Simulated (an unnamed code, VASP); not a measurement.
**Two plane-wave programs on Ti**

The input POSCAR:

```
Ti
1.0
    2.8666000000      0.0000000000      0.0000000000
   -1.4333000000      2.4825484225      0.0000000000
    0.0000000000      0.0000000000      5.1950000000
Ti
2
Direct
    0.3333333333      0.6666666667      0.2500000000
    0.6666666667      0.3333333333      0.7500000000
```

Contents of INCAR.step1:

```
ALGO = Normal ; EDIFF = 1E-4
ENCUT = 520 ; GGA = PE
ISMEAR = 1 ; LASPH = True
LCHARG = False ; LREAL = False
LWAVE = True ; NBANDS = 19
NELM = 60 ; PREC = Accurate
SIGMA = 0.05
```

Contents of INCAR.step2:

```
ALGO = Normal ; EDIFF = 1E-6
ENCUT = 520 ; ISIF = 2
ISMEAR = 1 ; ISTART = 1
LASPH = True ; LCHARG = False
LMIXTAU = True ; LREAL = False
LWAVE = False ; METAGGA = R2SCAN
NBANDS = 19 ; NELM = 60
PREC = Accurate ; SIGMA = 0.05
```

File KPOINTS:

```
k-points
0
Gamma
  18 18 10
```

Input for the unnamed code:

```yaml
crystal:
  lattice:
    - [2.8666, 0.0, 0.0]
    - [-1.4333, 2.4825484225, 0.0]
    - [0.0, 0.0, 5.195]
  atoms:
    - { symbol: Ti, position: [0.3333333333, 0.6666666667, 0.25] }
    - { symbol: Ti, position: [0.6666666667, 0.3333333333, 0.75] }
basis:
  ecutwfc: 520.0
kpoints:
  mp_grid: { grid: [18, 18, 10] }
hamiltonian:
  xc: r2scan
scf:
  occupations: { method: cold, width: 0.05 }
output:
  forces: true
  stress: true
  eigenvalues: true
```

Alike in both runs: task single point; functional r2SCAN; k mesh 18 × 18 × 10; no spin polarisation.

|  | VASP | unnamed code |
| --- | --- | --- |
| version | VASP 6.6.1 | unnamed code |
| potentials or method | VASP PAW PBE potentials, release 64 (Ti_sv) | scalar-relativistic, plane waves, PAW |
| plane-wave cutoff (eV) | 520 | 520 |
| occupations | methfessel-paxton of order 1, width 0.05 eV | cold, width 0.05 eV |
| valence electrons in the cell | 24 | 24 |

VASP gave:

```
gap on the k mesh at the Fermi level (eV)                     : none
pressure (GPa)                                                : -6.3
traceless stress, the component that is largest in VASP (GPa) : -10.26
```

Question: What did the unnamed code give for the same quantities?

Answer: gap on the k mesh at the Fermi level (eV): none; pressure (GPa): -6.6; traceless stress, the component that is largest in VASP (GPa): -10.20.

VASP's potentials were made for PBE, not for r2SCAN. A gap of «none» marks a metal or a gap that the smearing closes.

How long it took:

- unnamed code: 12 s of wall time on 1 thread of an Arm Neoverse V2, started by `dft run input.yaml --threads 1 --pin off --max-ram 2048MiB --backend cpu --events-out ev --progress --plain --runs-dir out`.

Each run was timed once on a host shared with other jobs, which can slow it. A time includes anything else that the run computed. The unnamed code was a development build. These times show the scale of the cost.
